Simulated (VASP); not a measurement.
# Si12N16F (a cell with a defect) in VASP: a series of runs, part 2 of 2

VASP 6.6.1. The steps go on from the part before.

### Step 3. Single point, r2SCANh

Input file POSCAR:

```
Si12N16F
1.0
    7.6639217100      0.0000000000      0.0000000000
   -3.8319608600      6.6371509000      0.0000000000
    0.0000000000      0.0000000000      5.8525451500
Si N F
12 16 1
Direct
    0.2259765300      0.8245363700      0.3708268900
    0.4013254900      0.2278672400      0.1206059400
    0.8228282600      0.5951339900      0.1214276900
    0.1731889100      0.4052031400      0.3708158800
    0.5921724700      0.7697363600      0.3708670400
    0.7688063300      0.1819594200      0.1198656000
    0.2344296300      0.8203392000      0.8708446100
    0.4013098400      0.2278612500      0.6210325700
    0.8228904600      0.5952095100      0.6202510600
    0.1832396900      0.4149961700      0.8708305900
    0.6360229900      0.7999074800      0.8709215700
    0.7687831000      0.1819663700      0.6217099700
    0.3304386500      0.6680937600      0.3708835600
    0.6629806300      0.3360235100      0.1296172500
    0.9646054500      0.6712966500      0.3708176400
    0.2907972200      0.9643472400      0.1211714000
    0.6618603000      0.6954390900      0.1267316100
    0.3210997100      0.2897683100      0.3708152800
    0.0341005500      0.3342258600      0.1191341100
    0.7094649700      0.0371281900      0.3707871200
    0.3488387000      0.6738982700      0.8708363500
    0.6629876000      0.3360835200      0.6119976800
    0.9667228000      0.6486121800      0.8708459100
    0.2907492600      0.9643529800      0.6204917200
    0.6621898600      0.6958173400      0.6150459700
    0.3326801000      0.2986461000      0.8708124400
    0.0340788100      0.3341428700      0.6225088000
    0.6666426300      0.0472606900      0.8707714900
   -0.0868546100     -0.0491717400     -0.1286323300
```

Input file INCAR.step1:

```
SYSTEM = Si12N16F
PREC     = Accurate       ! precision mode
ENCUT    = 580            ! plane-wave cutoff, eV
EDIFF    = 1E-5           ! SCF threshold, eV
ISMEAR   = -1             ! smearing method
SIGMA    = 0.01           ! smearing width, eV
LREAL    = .False.        ! projectors in reciprocal space
LASPH    = .True.         ! aspherical terms in the spheres
NELM     = 120            ! most SCF steps
ALGO     = Normal         ! electronic algorithm
ISIF     = 2              ! what is computed and relaxed
LWAVE    = .True.         ! write WAVECAR
LCHARG   = .False.        ! write CHGCAR
GGA      = PE             ! functional
NELECT   = 136.0        
NBANDS   = 88             ! bands
GGA_COMPAT= .False.
```

Input file INCAR.step2:

```
SYSTEM = Si12N16F
PREC     = Accurate       ! precision mode
ENCUT    = 580            ! plane-wave cutoff, eV
EDIFF    = 1E-6           ! SCF threshold, eV
ISMEAR   = -1             ! smearing method
SIGMA    = 0.01           ! smearing width, eV
LREAL    = .False.        ! projectors in reciprocal space
LASPH    = .True.         ! aspherical terms in the spheres
NELM     = 120            ! most SCF steps
ALGO     = Normal         ! electronic algorithm
ISIF     = 2              ! what is computed and relaxed
LWAVE    = .False.        ! write WAVECAR
LCHARG   = .False.        ! write CHGCAR
METAGGA  = R2SCAN         ! meta-GGA
LHFCALC  = .True.         ! exact exchange
AEXX     = 0.1            ! exact-exchange fraction
LMIXTAU  = .True.       
PRECFOCK = Fast         
ISTART   = 1            
NELECT   = 136.0        
NBANDS   = 88             ! bands
GGA_COMPAT= .False.
```

Input file KPOINTS:

```
Automatic mesh
0
Gamma
  1 1 1
  0 0 0
```

Potentials or basis: VASP PAW PBE potentials, release 64 (Si, N, F).

Started as:

```
> cat potpaw_PBE.64/Si/POTCAR potpaw_PBE.64/N/POTCAR potpaw_PBE.64/F/POTCAR > POTCAR
> cp INCAR.step1 INCAR
> mpirun -np 1 vasp_gam > vasp.out
> cp INCAR.step2 INCAR
> mpirun -np 1 vasp_gam > vasp.out
```

Run time: 9.5 min. Hardware: 1 thread of Intel Xeon (Emerald Rapids), shared host; peak memory 0.5 GiB.

It converged, with:

```yaml
Free_energy: -300.4229 eV
Largest_force: 0.383 eV/Å
```

Forces on the atoms (eV/Å):
```
Si  -0.045 -0.042  0.001
Si  -0.014 -0.037 -0.013
Si  -0.040 -0.027  0.019
Si   0.045 -0.010  0.002
Si   0.013 -0.018 -0.001
Si  -0.047  0.031 -0.027
Si  -0.054 -0.016 -0.002
Si  -0.013 -0.037  0.012
Si  -0.041 -0.030 -0.019
Si   0.086 -0.057 -0.002
Si   0.036  0.012 -0.001
Si  -0.047  0.032  0.026
N   -0.003 -0.011  0.001
N    0.021 -0.008 -0.029
N   -0.008 -0.032  0.000
N    0.041 -0.040  0.013
N    0.029  0.143 -0.024
N    0.053  0.033  0.001
N    0.015  0.027  0.010
N   -0.059  0.038 -0.001
N   -0.195 -0.059  0.001
N    0.021 -0.009  0.031
N   -0.152  0.083 -0.001
N    0.041 -0.042 -0.012
N    0.030  0.138  0.024
N    0.044 -0.027  0.001
N    0.016  0.029 -0.010
N    0.381  0.042  0.003
F   -0.155 -0.105  0.000
```

Levels at points of the mesh, in eV from the Fermi level:
```
           k point  band 66  band 67  band 68  band 69  band 70  band 71
(0.00, 0.00, 0.00)    -0.79    -0.72    -0.31     5.32     5.63     5.67
```

Caveat: the k points lie up to 1.07 Å⁻¹ apart, too coarse for converged energies, forces and pressures; the cell carries a net charge on a neutralising background, which shifts energy and pressure; the cell is charged against a uniform background, so pressure and absolute levels hang on convention; the PAW data sets were made with another functional, which shifts forces and pressure a little.

### Step 4. Single point, PBE, collinear spin

Input file INCAR:

```
PREC = Accurate
ENCUT = 520
EDIFF = 1E-6
ISMEAR = -1
SIGMA = 0.01
LREAL = False
LASPH = True
NELM = 200
ALGO = Normal
ISIF = 2
LWAVE = False
LCHARG = False
ISPIN = 2
MAGMOM = 0 0 0 0 0 0 0 0 0 0 0 0 0.22 0.01 0 0 0.01 0 0.01 0 0.52 0.01 0 0 0.01 0 0.01 0 0
LORBIT = 11
NUPDOWN = 1.0
GGA = PE
NBANDS = 92
GGA_COMPAT = False
```

Input file KPOINTS:

```
regular mesh
0
Gamma
  1 1 1
```

Input file POSCAR:

```
Si12N16F
1.0
    7.6639217138      0.0000000029      0.0000000000
   -3.8319608594      6.6371508953      0.0000000000
    0.0000000000      0.0000000000      5.8525451500
Si N F
12 16 1
Direct
    0.2232243224      0.8256531456      0.3801130718
    0.4099227093      0.2333899523      0.1324527158
    0.8170614347      0.5851786033      0.1308697619
    0.1766616696      0.4020721265      0.3800521719
    0.6010085229      0.7729300706      0.3800488954
    0.7747098825      0.1745614555      0.1296966682
    0.1730891572      0.8655068614      0.8802577082
    0.4098272624      0.2334187766      0.6276119392
    0.8171045735      0.5851537297      0.6290563969
    0.1798626186      0.4035750418      0.8800389595
    0.5988225805      0.7739361587      0.8800092307
    0.7747129325      0.1745312523      0.6303443105
    0.3337270726      0.6689790666      0.3803559902
    0.6665585444      0.3268329515      0.1375835365
    0.9616942137      0.6666443372      0.3799246586
    0.2926791387      0.9699536022      0.1355074065
    0.6679569050      0.7010298899      0.1301933330
    0.3384410533      0.3052656385      0.3799810561
    0.0385893689      0.3291506181      0.1301151795
    0.7113433164      0.0336561155      0.3800085209
    0.3321574003      0.6707421775      0.8798294800
    0.6664772382      0.3267557998      0.6224362050
    0.9515951316      0.6332495748      0.8799731277
    0.2917960153      0.9699729205      0.6247297725
    0.6682802296      0.7012649570      0.6298618210
    0.3535153182      0.3147728243      0.8800562812
    0.0385592938      0.3288918215      0.6299743962
    0.7025757016      0.0355175247      0.8800232659
    0.0312208464     -0.0202228375     -0.1186239821
```

Started as:

```
> cat potpaw_PBE.64/Si/POTCAR potpaw_PBE.64/N/POTCAR potpaw_PBE.64/F/POTCAR > POTCAR
> mpirun -np 1 vasp_gam > vasp.out
```

Wall time 2.5 min (1 thread of Intel Xeon 8481C, shared host); peak memory 0.52 GiB.

Results (log left out):

```
Free energy                                           : -226.9451 eV
Pressure                                              : 2.7 GPa
Largest force                                         : 0.164 eV/Å
Net moment                                            : 1.00 μB per cell
Site moments                                          : Si -0.00, -0.01 (each value once); N +0.20, +0.01, -0.00, +0.00, +0.48 (each value once); F -0.00 μB
Valence electrons inside the program's atomic spheres : Si 1.62, 1.64, 1.63, 1.58, 1.61 (each value once); N 3.87, 3.98, 3.95, 3.96, 3.97, 3.72, 3.94 (each value once); F 6.16
```

Forces in eV/Å, atoms in the order of the input:
```
Si   0.005 -0.011  0.002
Si   0.018 -0.005 -0.006
Si   0.012  0.000  0.013
Si  -0.019  0.001  0.000
Si  -0.001  0.002 -0.001
Si   0.002  0.011 -0.014
Si   0.149 -0.069 -0.001
Si   0.015 -0.007  0.008
Si   0.013  0.003 -0.012
Si  -0.020 -0.013 -0.001
Si   0.001  0.023  0.000
Si   0.002  0.009  0.014
N    0.001 -0.001  0.000
N   -0.003 -0.012  0.003
N   -0.002  0.000  0.002
N   -0.023  0.007 -0.013
N   -0.004  0.000  0.000
N    0.009  0.007  0.000
N   -0.001 -0.005  0.002
N    0.000 -0.002  0.000
N    0.010 -0.007  0.001
N   -0.002 -0.011 -0.005
N   -0.008  0.024  0.001
N   -0.016  0.008  0.010
N   -0.005 -0.001  0.001
N   -0.002 -0.018 -0.001
N   -0.002 -0.002 -0.002
N   -0.001 -0.001  0.000
F   -0.128  0.070 -0.003
```

Stress tensor (GPa, compression positive):
```
-2.68  2.09  0.01
 2.09  1.94  0.00
 0.01  0.00  8.85
```

Caveat: the k points lie up to 1.07 Å⁻¹ apart, too coarse for converged energies, forces and pressures; the total moment is fixed, so each spin has its own Fermi level and the state may be an excited one.
